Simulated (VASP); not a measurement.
The system is Si3C2.

```
Si C
1.0
     3.09877    0.00000    0.00000
    -1.54939    2.68362    0.00000
     0.00000    0.00000   16.38160
Si C
6 4
Direct
  0.33333 0.66667 0.25000
  0.33333 0.66667 0.58083
  0.33333 0.66667 0.91917
  0.66667 0.33333 0.08083
  0.66667 0.33333 0.41917
  0.66667 0.33333 0.75000
  0.33333 0.66667 0.08338
  0.33333 0.66667 0.41662
  0.66667 0.33333 0.58338
  0.66667 0.33333 0.91662
```

* Program: VASP 6.6.1
* Task: relaxation of cell and atoms
* Functional: PBE
* Potentials or basis: VASP PAW PBE potentials, release 64 (Si, C)
* Cutoff: 600 eV
* k mesh: 12 × 12 × 4
* Occupations: gaussian, width 0.1 eV
* Spin: no spin polarisation

At the start: pressure 0.5 GPa; volume 13.62 Å³/atom.

Problem. Where does the relaxation end?

Solution. Over 26 steps the energy falls by 12.3 meV/atom and the volume is 13.36 Å³/atom (-1.9 %); space group P6_3/mmc (No. 194, to 0.1 Å) before and after.

Step by step:
| step | energy change (eV) | largest force (eV/Å) | pressure (GPa) | volume (Å³) |
| --- | --- | --- | --- | --- |
| 1 | 0.0000 | 0.2299 | 0.53 | 136.23 |
| 2 | -0.0329 | 0.1890 | -2.40 | 137.09 |
| 3 | -0.0329 | 0.1892 | -2.39 | 137.09 |
| 4 | -0.0615 | 0.1524 | -1.90 | 135.60 |
| 5 | -0.0886 | 0.1034 | -1.02 | 133.21 |
| 6 | -0.0597 | 0.1043 | 1.12 | 128.42 |
| 7 | -0.0936 | 0.1096 | -0.52 | 131.98 |
| 8 | -0.0938 | 0.1103 | -0.38 | 131.65 |
| 9 | -0.0973 | 0.1011 | 0.41 | 131.34 |
| 10 | -0.0974 | 0.0988 | 0.57 | 131.28 |
| 11 | -0.1007 | 0.0835 | 0.41 | 131.61 |
| 12 | -0.1071 | 0.0915 | -0.07 | 132.60 |
| 13 | -0.1066 | 0.1197 | -0.93 | 134.60 |
| 14 | -0.1089 | 0.1055 | -0.51 | 133.57 |
| 15 | -0.1120 | 0.0976 | 0.03 | 133.35 |
| 16 | -0.1128 | 0.0924 | 0.41 | 133.19 |
| 17 | -0.1157 | 0.0818 | 0.24 | 133.33 |
| 18 | -0.1206 | 0.0490 | -0.26 | 133.74 |
| 19 | -0.1210 | 0.0365 | -0.44 | 133.89 |
| 20 | -0.1220 | 0.0355 | 0.08 | 133.50 |
| 21 | -0.1220 | 0.0344 | 0.03 | 133.54 |
| 22 | -0.1222 | 0.0295 | 0.00 | 133.56 |
| 23 | -0.1225 | 0.0127 | -0.09 | 133.64 |
| 24 | -0.1225 | 0.0081 | -0.12 | 133.66 |
| 25 | -0.1226 | 0.0075 | 0.11 | 133.51 |
| 26 | -0.1226 | 0.0060 | 0.02 | 133.57 |

Final structure:
```xyz
10
Lattice="3.1134 0.0000 0.0000 -1.5567 2.6963 0.0000 0.0000 0.0000 15.9118" Properties=species:S:1:pos:R:3 pbc="T T T"
Si    0.0000    1.7975    3.9779
Si    0.0000    1.7975    9.3779
Si    0.0000    1.7975   14.4898
Si    1.5567    0.8988    1.4220
Si    1.5567    0.8988    6.5339
Si    1.5567    0.8988   11.9338
C     0.0000    1.7975    1.4150
C     0.0000    1.7975    6.5409
C     1.5567    0.8988    9.3709
C     1.5567    0.8988   14.4968
```

The PBE cell relaxation behind this (10 atoms in its input) took 28 min of wall time on one MPI rank of Intel Xeon 6975P-C (Granite Rapids). Launch command: `mpirun -np 1 vasp_std > vasp.out`. The host was shared, so the time is rough.
